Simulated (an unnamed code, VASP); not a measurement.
## InSb: VASP beside the unnamed code

```
In Sb
1.0
     0.03280    3.31231    3.31231
     3.31231    0.03280    3.31231
     3.31231    3.31231    0.03280
In Sb
1 1
Direct
  0.00076 0.00076 0.00076
  0.24924 0.24924 0.24924
```

Change from the starting cell: shear_111 strain +1.5%.

Alike in both runs: task single point; functional r2SCAN; k mesh 6 × 6 × 6; occupations fermi-dirac, width 0.02 eV; no spin polarisation.

|  | VASP | unnamed code |
| --- | --- | --- |
| version | VASP 6.6.1 | unnamed code |
| potentials or method | VASP PAW PBE potentials, release 64 (In_d, Sb) | plane waves, PAW |
| plane-wave cutoff (eV) | 520 | 500 |
| valence electrons in the cell | 18 | 28 |

```csv
,VASP,unnamed code,unnamed code less VASP
pressure (GPa),-0.6,-0.6,0.00
"traceless stress, the component that is largest in VASP (GPa)",-0.28,-0.28,+0.001
rms of the force components (eV/Å),0.004,0.004,+0.0002
```

VASP's potentials were made for PBE, not for r2SCAN. Atom by atom the forces differ by 0.000 eV/Å (rms over components). VASP's potentials hold 18 valence electrons a cell and the unnamed code's 28, so a difference there can come from the potentials and not from the codes.

Neither program's run includes spin-orbit coupling.

Cost of the runs:

|  | VASP | unnamed code |
| --- | --- | --- |
| wall time | not given | 8.1 s |
| run on | 1 core | 4 threads |
| processor | Intel Xeon 8259CL | Intel Xeon at 2.5 GHz (Skylake/Cascade Lake) |
| launch command | `mpirun -np 1 vasp_std > vasp.out` | `dft run input.yaml --threads 4 --pin off --max-ram 4608MiB --backend cpu --events-out ev --progress --plain --runs-dir out` |

Each run was timed once on a shared host, so it is rough. A time includes anything else that the run computed. The unnamed code was a development build.
